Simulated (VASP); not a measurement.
# TiAl36N36 (a cell with a defect) in VASP: a series of runs, part 2 of 2

VASP 6.6.1. The steps go on from the part before.

### 3 Single point, PBE

The input, INCAR:

```
ALGO = Normal
EDIFF = 1E-6
ENCUT = 520
GGA = PE
GGA_COMPAT = F
ISIF = 2
ISMEAR = -1
LASPH = T
LCHARG = F
LREAL = Auto
LWAVE = F
NBANDS = 192
NELECT = 298.0
NELM = 120
PREC = Accurate
SIGMA = 0.01
```

The input, KPOINTS:

```
Automatic mesh
0
Gamma
  1 1 1
  0.25 0.25 0.25
```

The input, POSCAR:

```
TiAl36N36
1.0
    9.3892708700      0.0000000900      0.0000000000
   -4.6946355100      8.1313470500      0.0000000000
    0.0000000000      0.0000000000     10.0348065900
Al N Ti
36 36 1
Direct
    0.2223235293      0.1111252075      0.2511239995
    0.1118230204      0.2216306546      0.4977926985
    0.2222137482      0.1112988456      0.7502852001
    0.1117229092      0.2217351778      1.0005369017
    0.2211930699      0.4439679390      0.2511974842
    0.1118495203      0.5567970887      0.4978225702
    0.2171475637      0.4416692957      0.7426679986
    0.1120843885      0.5562077419      1.0006396686
    0.2218719737      0.7779755029      0.2511303818
    0.1132872760      0.8899846992      0.5029938708
    0.2219677952      0.7772724384      0.7504410341
    0.1122632931      0.8892765561      1.0011252351
    0.5554948228      0.1115825338      0.2511305987
    0.4434344485      0.2201203047      0.5029763866
    0.5562058259      0.1115034049      0.7504485192
    0.4442308574      0.2211925423      1.0011331852
    0.5500224448      0.4321632389      0.2592563488
    0.4434299478      0.5547952827      0.5026971381
    0.5558516886      0.4434354049      0.7483725528
    0.4199574182      0.5439904472      0.9776520508
    0.5483282513      0.7851540143      0.2610420961
    0.4429823884      0.8904635704      0.5032885156
    0.5548378102      0.7786297981      0.7475952066
    0.4436491258      0.8897641874      1.0011930616
    0.8895380455      0.1123174004      0.2511927184
    0.7766528066      0.2216139686      0.4978259404
    0.8917866216      0.1163337849      0.7426890359
    0.7772648833      0.2214402042      1.0006340589
    0.8898770696      0.4436034854      0.2511440935
    0.7786491908      0.5547923395      0.5025919394
    0.8916938612      0.4418125984      0.7429915602
    0.7915712181      0.5420215519      0.9821561604
    0.9013072592      0.7834742056      0.2592595516
    0.7786485671      0.8900418122      0.5026694663
    0.8900176429      0.7777080964      0.7483862310
    0.7894261752      0.9135288137      0.9778724828
    0.2225886903      0.1107936644      0.4408166046
    0.1112524786      0.2222800682      0.1900193080
    0.2218657814      0.1116288776      0.9412312540
    0.1122712627      0.2211804616      0.6870186005
    0.2230540961      0.4450201448      0.4404673808
    0.1117051032      0.5554524547      0.1902456562
    0.2085119783      0.4372277120      0.9334070621
    0.1123664005      0.5569806646      0.6870786440
    0.2224039318      0.7789162509      0.4407804218
    0.1135834936      0.8902130226      0.1906452389
    0.2215589596      0.7770529542      0.9412965762
    0.1116251244      0.8888524376      0.6930865451
    0.5545230003      0.1109954684      0.4407819889
    0.4432497272      0.2198815718      0.1906688082
    0.5563982875      0.1118125792      0.9412971512
    0.4446567735      0.2218431781      0.6930739499
    0.5554185727      0.4440705483      0.4455267824
    0.4449894969      0.5563829176      0.1912372341
    0.5589353293      0.4492698750      0.9430681800
    0.4438133807      0.5546622553      0.6945853075
    0.5548621241      0.7785875768      0.4467035591
    0.4430340124      0.8904312563      0.1908952369
    0.5566911529      0.7766591339      0.9419964803
    0.4442413614      0.8892199362      0.6929682002
    0.8884241122      0.1104064419      0.4404329080
    0.7780170651      0.2218129190      0.1902449375
    0.8961863720      0.1249167973      0.9334351534
    0.7764967584      0.2211599914      0.6870836954
    0.8885376197      0.4448939610      0.4403358802
    0.7789938865      0.5544971823      0.1890628753
    0.8963662818      0.4371775121      0.9334761384
    0.7789289828      0.5546902427      0.6940214947
    0.8893079925      0.7779793019      0.4455243698
    0.7771726958      0.8885243041      0.1912020253
    0.8841763258      0.7746226010      0.9430805884
    0.7787259649      0.8897099153      0.6945465317
    0.6657717958      0.6676052846      0.0903636462
```

Potentials or basis: VASP PAW PBE potentials, release 64 (Al, N, Ti_sv).

The run is started by

```sh
cat potpaw_PBE.64/Al/POTCAR potpaw_PBE.64/N/POTCAR potpaw_PBE.64/Ti_sv/POTCAR > POTCAR
mpirun -np 1 vasp_std > vasp.out
```

OUTCAR:

```text
EDIFF = 1E-6
   ENCUT = 520
   GGA = PE
   ISIF = 2
   ISMEAR = -1
   LASPH = T
   LREAL = Auto
   NELECT = 298.0
   NELM = 120
   PREC = Accurate

 ion  position               nearest neighbor table
   1  0.222  0.111  0.251-  46 1.90  50 1.90  37 1.90  38 1.91  33 3.05  17 3.05   2 3.06  12 3.09
                            16 3.09   4 3.09  14 3.10  10 3.10   9 3.13  13 3.13  25 3.13   5 3.13
   2  0.112  0.222  0.498-  37 1.89  40 1.90  41 1.91  61 1.91   7 3.04  27 3.04   1 3.06  25 3.06
                             5 3.06   3 3.10  14 3.12  34 3.12  10 3.12  18 3.12   6 3.15  26 3.15
   3  0.222  0.111  0.750-  40 1.90  48 1.90  52 1.90  39 1.92  14 3.07  10 3.07   4 3.09  12 3.10
                            16 3.10   2 3.10  19 3.13  35 3.13   7 3.13  27 3.13  15 3.13  11 3.14
   4  0.112  0.222  0.001-  43 1.88  63 1.88  39 1.89  38 1.90  36 2.97  20 2.97   3 3.09   1 3.09
                            25 3.10   5 3.10  12 3.12  16 3.12   8 3.14  28 3.14  27 3.15   7 3.15
   5  0.221  0.444  0.251-  42 1.90  41 1.90  38 1.90  54 1.92   6 3.06   2 3.06   8 3.09   4 3.10
                            18 3.10  29 3.11  25 3.11   1 3.13   9 3.13  21 3.14  17 3.15  20 3.19
   6  0.112  0.557  0.498-  45 1.89  44 1.90  41 1.90  65 1.91   7 3.04  31 3.04   9 3.06  29 3.06
[... 419 lines left out ...]
      4     -24.2882      2.00000
      5      -8.6646      2.00000
      6      -8.3805      2.00000
[... 973 lines left out ...]
    160      11.9296      0.00000
    161      12.0260      0.00000
 [bands above 161 left out]

------------------------ aborting loop because EDIFF is reached ----------------------------------------

  FORCE on cell =-STRESS in cart. coord.  units (eV):
  Direction    XX          YY          ZZ          XY          YZ          ZX
  --------------------------------------------------------------------------------------
  -------------------------------------------------------------------------------------
  Total       -3.6460458     -4.8878336     -8.6279511     -1.1731472     -0.0528072      0.0810420
  in kB       -7.6248153    -10.2217115    -18.0432549     -2.4533511     -0.1104333      0.1694795
  external PRESSURE =     -11.9632606 kB  Pullay stress =       0.0000000 kB

 VOLUME and BASIS-vectors are now :
 -----------------------------------------------------------------------------
  energy-cutoff  :      520.00
  volume of cell :      766.13
      direct lattice vectors                 reciprocal lattice vectors
     9.389270870  0.000000090  0.000000000     0.106504542  0.061490427  0.000000000
    -4.694635510  8.131347050  0.000000000    -0.000000001  0.122980853  0.000000000
     0.000000000  0.000000000 10.034806590     0.000000000  0.000000000  0.099653141

 POSITION                                       TOTAL-FORCE (eV/Angst)
 -----------------------------------------------------------------------------------
      1.56576      0.90360      2.51998         0.008159     -0.002927     -0.000943
      0.00946      1.80216      4.99525        -0.028019      0.015681     -0.004427
      1.56392      0.90501      7.52897         0.022348     -0.012598      0.017968
      0.00803      1.80301      0.00539        -0.010301      0.004009      0.011964
     -0.00743      3.61006      2.52072         0.048417     -0.018705      0.006434
     -1.56377      4.52751      4.99555        -0.015252      0.012293      0.004818
[... 65 lines left out ...]
      3.13481      7.23454      6.96964        -0.040037      0.019715      0.005444
      3.11695      5.42853      0.90678         0.108772     -0.056415     -0.004883
 -----------------------------------------------------------------------------------
    total drift:                                0.004385      0.008127      0.040856

  FREE ENERGIE OF THE ION-ELECTRON SYSTEM (eV)
  ---------------------------------------------------
  free  energy   TOTEN  =      -555.3414755320 eV

  energy  without entropy=     -555.3350516698  energy(sigma->0) =     -555.33826360
```

stdout:

```text
POSCAR found type information on POSCAR AlN Ti
 POSCAR found :  3 types and      73 ions
 scaLAPACK will be used
 LDA part: xc-table for (Slater+PW92), standard interpolation
 POSCAR, INCAR and KPOINTS ok, starting setup
 FFT: planning ... GRIDC
 FFT: planning ... GRID_SOFT
 FFT: planning ... GRID
 WAVECAR not read
 entering main loop
 the old and the new charge density differ
 old charge density:   300.00000 new  298.00000
    0.529E+01
```

Run time: 60 min. Hardware: 1 thread of Oxide Virtual Turin-like, shared host; peak memory 1.1 GiB.

What came out:

```yaml
Free_energy: -555.3415 eV
Largest_force: 0.141 eV/Å
```

Forces in eV/Å, atoms in the order of the input:
```
Al   0.008 -0.003 -0.001
Al  -0.028  0.016 -0.004
Al   0.022 -0.013  0.018
Al  -0.010  0.004  0.012
Al   0.048 -0.019  0.006
Al  -0.015  0.012  0.005
Al   0.032 -0.021  0.004
Al  -0.031  0.001 -0.007
Al   0.039  0.002  0.001
Al  -0.026  0.021  0.006
Al   0.021 -0.015 -0.002
Al  -0.058  0.029 -0.002
Al   0.018 -0.036 -0.004
Al  -0.029  0.011  0.006
Al   0.023 -0.016 -0.004
Al  -0.054  0.033 -0.002
Al  -0.019 -0.054  0.011
Al  -0.032  0.021 -0.004
Al   0.026 -0.017  0.017
Al  -0.025 -0.067  0.001
Al   0.073 -0.042 -0.054
Al  -0.021  0.012 -0.004
Al   0.029 -0.018 -0.021
Al  -0.037  0.020  0.015
Al   0.040 -0.031  0.002
Al  -0.019  0.004 -0.001
Al   0.035 -0.016  0.007
Al  -0.017  0.019 -0.006
Al   0.048 -0.026  0.001
Al  -0.032  0.018  0.014
Al   0.027 -0.010  0.007
Al  -0.123  0.066  0.017
Al   0.037  0.039  0.011
Al  -0.035  0.018  0.003
Al   0.030 -0.011  0.017
Al   0.043  0.054 -0.006
N    0.042 -0.021 -0.001
N   -0.023  0.010  0.015
N    0.051 -0.028 -0.012
N   -0.038  0.022 -0.008
N    0.031 -0.015 -0.001
N   -0.058  0.014 -0.019
N    0.014  0.022 -0.002
N   -0.048  0.024  0.000
N    0.039 -0.025  0.000
N   -0.030 -0.005  0.010
N    0.052 -0.034 -0.003
N   -0.031  0.018 -0.011
N    0.039 -0.016 -0.001
N   -0.009  0.027  0.008
N    0.052 -0.018 -0.002
N   -0.034  0.018 -0.011
N    0.046 -0.018 -0.007
N   -0.053 -0.022 -0.011
N   -0.026 -0.053 -0.002
N   -0.046  0.034  0.006
N    0.037 -0.022  0.010
N   -0.054  0.032 -0.011
N    0.058 -0.025  0.006
N   -0.038  0.021  0.011
N    0.030 -0.018  0.003
N   -0.037  0.038 -0.019
N   -0.011 -0.019 -0.003
N   -0.042  0.026  0.001
N    0.036 -0.019 -0.021
N   -0.086  0.050  0.061
N    0.060 -0.039 -0.001
N   -0.039  0.013 -0.020
N    0.042 -0.024 -0.008
N   -0.016  0.057 -0.011
N    0.034  0.045 -0.002
N   -0.040  0.020  0.005
Ti   0.109 -0.056 -0.005
```

Levels at points of the mesh, in eV from the Fermi level:
| k point | band 145 | band 146 | band 147 | band 148 | band 149 | band 150 | band 151 | band 152 | band 153 | band 154 |
| --- | --- | --- | --- | --- | --- | --- | --- | --- | --- | --- |
| (0.25, 0.25, 0.25) | -3.50 | -3.47 | -3.45 | -3.34 | -0.04 | 0.03 | 0.43 | 1.96 | 2.00 | 2.10 |

Caveat: the cell carries a net charge on a neutralising background, which shifts energy and pressure; the cell is charged against a uniform background, so pressure and absolute levels hang on convention.

### 4 Single point, PBE

The input, INCAR:

```
ALGO = Normal
EDIFF = 1E-6
ENCUT = 520
GGA = PE
GGA_COMPAT = False
ISIF = 2
ISMEAR = -1
LASPH = True
LCHARG = True
LELF = True
LREAL = Auto
LVHAR = True
LWAVE = False
NBANDS = 192
NELECT = 298.0
NELM = 120
PREC = Accurate
SIGMA = 0.01
```

KPOINTS is that of step 3.

The input, POSCAR:

```
TiAl36N36
1.0
    9.3892708700      0.0000000900      0.0000000000
   -4.6946355100      8.1313470500      0.0000000000
    0.0000000000      0.0000000000     10.0348065900
Al N Ti
36 36 1
Direct
    0.2219521353      0.1113958086      0.2504197742
    0.1116124039      0.2222886293      0.5009779665
    0.2220076453      0.1116521007      0.7476211856
    0.1117310170      0.2221219902      1.0001415483
    0.2217297818      0.4441309611      0.2509904877
    0.1119980856      0.5553028252      0.5009887291
    0.2206726433      0.4433586413      0.7527996611
    0.1118833218      0.5559975441      1.0002991996
    0.2217081045      0.7770246358      0.2504930192
    0.1124790546      0.8892211764      0.5010711422
    0.2219989697      0.7764522829      0.7476451023
    0.1169385408      0.8917170728      0.9923672081
    0.5564993459      0.1117867611      0.2504764768
    0.4442345331      0.2208319174      0.5010293876
    0.5571521626      0.1116571393      0.7477151585
    0.4420703530      0.2170684573      0.9926309900
    0.5441842895      0.4193524062      0.2287382402
    0.4329478238      0.5499456527      0.5088352181
    0.5550562329      0.4431592856      0.7525081756
    0.4439550930      0.5556705343      0.9984608981
    0.5425341047      0.7915966336      0.2324316846
    0.4439392530      0.8896935422      0.5010005878
    0.5550866809      0.7783876289      0.7523999523
    0.4421830497      0.8914520455      0.9928810197
    0.8896953347      0.1122254301      0.2510083256
    0.7783069045      0.2217516875      0.5009728842
    0.8904470944      0.1133033573      0.7528980187
    0.7776347510      0.2218311331      1.0003538095
    0.8900919809      0.4434643974      0.2510831651
    0.7853248888      0.5479967713      0.5109668985
    0.8908531740      0.4427919381      0.7531396776
    0.7786721391      0.5542944978      0.9973965029
    0.9133737941      0.7891287727      0.2258005652
    0.7839839687      0.9014739974      0.5094265599
    0.8903484295      0.7784104996      0.7526186910
    0.7779141102      0.8900344415      0.9980379702
    0.2224978716      0.1109165523      0.4398981645
    0.1120440369      0.2217428402      0.1910955615
    0.2215848191      0.1121528788      0.9368382854
    0.1112248775      0.2224840459      0.6906673226
    0.2204368381      0.4432035625      0.4405090383
    0.1121675727      0.5561707011      0.1911515666
    0.2223606593      0.4445681580      0.9429515073
    0.1113935695      0.5543274641      0.6906327429
    0.2221298234      0.7778269629      0.4400977697
    0.1252706637      0.8959415880      0.1831964556
    0.2215588402      0.7762877345      0.9368812359
    0.1107073211      0.8881976068      0.6903611881
    0.5557923769      0.1114323303      0.4400906944
    0.4374770405      0.2082303154      0.1833277984
    0.5573180512      0.1121763644      0.9369859713
    0.4453562130      0.2227879279      0.6902586450
    0.5566170576      0.4444232828      0.4408114855
    0.4500370401      0.5588401198      0.1931976449
    0.5549110327      0.4435530703      0.9442656333
    0.4445553571      0.5552619919      0.6951685553
    0.5551172786      0.7790137244      0.4388933619
    0.4374487689      0.8960295159      0.1833496225
    0.5549685264      0.7786644588      0.9437749413
    0.4452735635      0.8883567403      0.6901568992
    0.8906673572      0.1135666593      0.4405501950
    0.7773999565      0.2214073411      0.1911920258
    0.8893020811      0.1116334003      0.9429140378
    0.7792557412      0.2222388146      0.6906106199
    0.8908206221      0.4429181165      0.4407912559
    0.7766537362      0.5561478193      0.1918073839
    0.8896031703      0.4440517540      0.9428049176
    0.7788946927      0.5546158468      0.6966533871
    0.8884628683      0.7768697955      0.4415320774
    0.7749260799      0.8843649012      0.1926806444
    0.8900322268      0.7785131886      0.9447436694
    0.7783980168      0.8892681478      0.6956310455
    0.6689875037      0.6663803557      0.3401595207
```

The run is started by

```sh
cat potpaw_PBE.64/Al/POTCAR potpaw_PBE.64/N/POTCAR potpaw_PBE.64/Ti_sv/POTCAR > POTCAR
mpirun -np 1 vasp_std > vasp.out
```

Run time: 53 min. Hardware: 1 thread of Oxide Virtual Turin-like, shared host; peak memory 1.1 GiB.

Results (log left out):

| Item | Value |
| --- | --- |
| Free energy | -555.3410 eV |
| Largest force | 0.136 eV/Å |

Forces in eV/Å, atoms in the order of the input:
```
Al   0.008 -0.005  0.013
Al  -0.004  0.004 -0.002
Al   0.027 -0.015 -0.006
Al  -0.020  0.012  0.018
Al   0.055 -0.030  0.000
Al  -0.039 -0.002 -0.001
Al   0.025 -0.020  0.005
Al  -0.026  0.014 -0.005
Al   0.023 -0.007 -0.005
Al  -0.049  0.017  0.000
Al   0.014 -0.015 -0.002
Al  -0.031  0.021  0.007
Al   0.014 -0.024 -0.006
Al  -0.041  0.031  0.005
Al   0.018 -0.006  0.004
Al  -0.038  0.018  0.006
Al  -0.047 -0.048  0.005
Al  -0.042 -0.042  0.010
Al   0.035 -0.016 -0.003
Al  -0.026  0.015  0.016
Al   0.113 -0.077  0.005
Al  -0.042  0.024 -0.002
Al   0.032 -0.019  0.018
Al  -0.023  0.017  0.006
Al   0.056 -0.032 -0.002
Al  -0.018  0.035  0.002
Al   0.032 -0.011  0.004
Al  -0.025  0.009 -0.005
Al   0.038 -0.021  0.016
Al  -0.067  0.046 -0.053
Al   0.020 -0.012 -0.005
Al  -0.031  0.016 -0.022
Al   0.035  0.060 -0.003
Al   0.017  0.047  0.007
Al   0.033 -0.022  0.003
Al  -0.025  0.017  0.013
N    0.020 -0.011  0.013
N   -0.049  0.029 -0.012
N    0.039 -0.021 -0.006
N   -0.039  0.026  0.000
N    0.030  0.005  0.006
N   -0.043  0.037 -0.002
N    0.034 -0.020 -0.009
N   -0.034  0.025  0.002
N    0.051 -0.013 -0.020
N   -0.014 -0.018 -0.005
N    0.045 -0.025  0.003
N   -0.031  0.017  0.007
N    0.041 -0.039 -0.020
N    0.013  0.024 -0.003
N    0.046 -0.030  0.002
N   -0.030  0.021  0.001
N    0.012 -0.046 -0.019
N   -0.037 -0.050 -0.003
N    0.053 -0.021  0.004
N   -0.038  0.031 -0.009
N    0.079 -0.046  0.065
N   -0.063  0.035  0.000
N    0.031 -0.026 -0.016
N   -0.035  0.023 -0.019
N    0.012 -0.027  0.008
N   -0.057  0.027 -0.003
N    0.032 -0.019 -0.008
N   -0.041  0.022  0.002
N    0.054 -0.032 -0.013
N   -0.043  0.037  0.001
N    0.037 -0.022  0.014
N   -0.039  0.020  0.008
N    0.061  0.016 -0.013
N    0.023  0.053 -0.002
N    0.037 -0.026  0.005
N   -0.042  0.023 -0.007
Ti  -0.113  0.044  0.007
```

Levels at points of the mesh, in eV from the Fermi level:
```tsv
k point	band 147	band 148	band 149	band 150	band 151	band 152
(0.25, 0.25, 0.25)	-3.45	-3.34	-0.04	0.03	0.44	1.96
```

Caveat: the cell carries a net charge on a neutralising background, which shifts energy and pressure; the cell is charged against a uniform background, so pressure and absolute levels hang on convention.
